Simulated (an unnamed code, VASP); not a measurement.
**One calculation of Si36BMo18, two programs**

```
Si Mo B
1.0
     9.65081    0.00000    0.00000
     0.00000    9.65081    0.00000
    -3.21694   -3.21694    7.87334
Si Mo B
36 18 1
Direct
  0.24632 0.22022 0.15945
  0.11310 0.08720 0.34083
  0.22190 0.22201 0.66627
  0.11136 0.11145 0.83397
  0.22347 0.55671 0.16346
  0.11304 0.47360 0.34049
  0.22062 0.55618 0.66629
  0.11011 0.44453 0.83395
  0.22340 0.88561 0.16347
  0.11124 0.77846 0.33447
  0.22213 0.88846 0.66659
  0.11048 0.77968 0.83546
  0.55498 0.22212 0.16575
  0.44772 0.10997 0.33679
  0.55368 0.22287 0.66476
  0.44487 0.11123 0.83364
  0.55456 0.55629 0.16503
  0.44773 0.44864 0.33657
  0.55479 0.55445 0.66473
  0.44405 0.44648 0.83139
  0.55471 0.88727 0.16523
  0.44608 0.77865 0.33501
  0.55744 0.88876 0.66722
  0.44459 0.77591 0.83301
  0.85986 0.22026 0.15964
  0.77665 0.10990 0.33676
  0.88885 0.22325 0.66626
  0.77717 0.11274 0.83391
  0.88469 0.55679 0.16342
  0.77656 0.44865 0.33677
  0.88872 0.55483 0.66579
  0.77850 0.44466 0.83442
  0.88474 0.88561 0.16365
  0.77710 0.77880 0.33521
  0.88689 0.88929 0.66884
  0.77891 0.77858 0.83549
  0.00163 0.00440 0.00577
  0.99894 0.99941 0.50181
  0.00136 0.33367 0.00431
  0.99972 0.33204 0.49594
  0.99992 0.66663 0.00011
  0.99841 0.66894 0.50123
  0.33423 0.99875 0.99920
  0.33460 0.99915 0.50101
  0.33394 0.33439 0.99840
  0.32896 0.33173 0.49443
  0.33279 0.66623 0.99824
  0.33455 0.66839 0.50019
  0.66497 0.99882 0.00003
  0.66713 0.00059 0.50199
  0.66440 0.33495 0.99900
  0.66675 0.33346 0.50010
  0.66547 0.66616 0.99891
  0.66718 0.66789 0.50131
  0.08339 0.25010 0.25010
```

Alike in both runs: functional PBE; k mesh 2 × 2 × 2; occupations methfessel-paxton of order 1, width 0.1 eV; no spin polarisation.

The unnamed code relaxed the structure, and its values are those at the end. VASP's run is a single point on that final structure, the one shown.

```csv
,VASP,unnamed code
version,VASP 6.6.1,unnamed code
potentials or method,"VASP PAW PBE potentials, release 64 (Si, Mo_sv, B)",plane-wave PAW DFT
plane-wave cutoff (eV),520,420
valence electrons in the cell,399,399
```

The unnamed code gave:

| Item | Value |
| --- | --- |
| rms of the force components (eV/Å) | 0.002 |

**Question.** Which values does VASP return?

**Answer.** rms of the force components (eV/Å): 0.004.

The k mesh is coarse, so the values compare programs but aren't converged.

How long it took:

|  | unnamed code | VASP |
| --- | --- | --- |
| wall time | 114 s | not given |
| run on | 8 threads | 1 MPI rank |
| processor | Intel Xeon at 2.5 GHz (Skylake/Cascade Lake) | AMD EPYC 7R13 (Zen 3) |
| GPUs | none | 1 NVIDIA H100 GPU |
| launch command | `dft run input.yaml --threads 8 --pin off --max-ram 19783MiB --backend cpu --events-out ev --progress --plain --runs-dir out` | `mpirun -np 1 vasp_std > vasp.out` |

Each time is that of a single run on a shared host, so it is rough. The unnamed code's time covers its whole relaxation, of 6 steps. The unnamed code was a development build. These times show the scale of the cost.
